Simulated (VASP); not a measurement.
**TePb: single point with LDA**

Crystal: TePb.

```
CELL_PARAMETERS angstrom
0.00000 3.22705 3.22705
3.22705 0.00000 3.22705
3.22705 3.22705 0.00000
ATOMIC_POSITIONS crystal
Te 0.50000 0.50000 0.50000
Pb 0.00000 0.00000 0.00000
```

```
Program                : VASP 6.6.1
Task                   : single point
Functional             : LDA
Potentials or basis    : VASP PAW LDA potentials, release 64 (Te, Pb_d)
Cutoff                 : 500 eV
k mesh                 : 6 × 6 × 6
Occupations            : gaussian, width 0.1 eV
Spin                   : no spin polarisation
Dipole correction      : no
Further INCAR settings : ALGO = Normal; EDIFF = 1e-06; NBANDS = 17
```

| Property | Result |
| --- | --- |
| Pressure | -1.5 GPa |
| Band gap on the k mesh | 0.63 eV |

Levels at points of the mesh, in eV from the valence-band top:
| k point | band 7 | band 8 | band 9 | band 10 | band 11 | band 12 | band 13 | band 14 |
| --- | --- | --- | --- | --- | --- | --- | --- | --- |
| (0.00, 0.00, 0.00) | -5.66 | -1.36 | -1.36 | -1.36 | 3.99 | 3.99 | 3.99 | 5.77 |
| (0.50, 0.00, 0.00) | -8.65 | -0.88 | -0.88 | 0.00 | 0.63 | 1.20 | 1.20 | 8.30 |
| (0.50, 0.50, 0.00) | -7.36 | -4.55 | -2.83 | -2.83 | 3.24 | 5.40 | 5.40 | 6.63 |

It took 19 s on 1 thread of Intel Xeon 8481C (shared host), peak memory 0.17 GiB.

Caveat: spin-orbit coupling is left out, which moves the levels of the heavy elements. A k mesh can miss the band edges.
